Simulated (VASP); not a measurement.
Here is a VASP 6.6.1 calculation.

Contents of INCAR:

```
SYSTEM = BP
  PREC = Accurate
  ENCUT = 500
  EDIFF = 1E-6
  ISMEAR = 0
  SIGMA = 0.02
  LREAL = .False.
  LASPH = .True.
  NELM = 120
  ALGO = Normal
  ISIF = 2
  LWAVE = .False.
  LCHARG = .True.
  GGA = PE
  LELF = .True.
  LVHAR = .True.
  NBANDS = 16
  GGA_COMPAT = .False.
```

The input KPOINTS:

```
Automatic mesh
0
Gamma
  8 6 8
  0 0 0
```

The input POSCAR:

```
BP
1.0
    3.2160327198      0.0000000000      0.0000000000
    0.0000000000      4.5481570196      0.0000000000
    0.0000000000      0.0000000000      3.2160327198
B P
2 2
Direct
    0.0000000000      0.0000000000      0.0000000000
    0.5000000000      0.5000000000      0.5000121000
    0.5000000000      0.2500000000      0.0000000000
    0.0000000000      0.7500000000      0.5000121000
```

Potentials or basis: VASP PAW PBE potentials, release 64 (B, P).

Command:

```bash
$ cat potpaw_PBE.64/B/POTCAR potpaw_PBE.64/P/POTCAR > POTCAR
$ mpirun -np 1 vasp_std > vasp.out
```

Task: Estimate the band gap on the k mesh.

Result: 1.24 eV.

Task: Estimate the pressure.

Result: -0.2 GPa.

A k mesh can miss the band edges.

Cost: the PBE single point behind this (4 atoms in its input) needed 46 s (wall time) on one MPI rank of Intel Xeon (Emerald Rapids). The host was shared, so the time is rough.
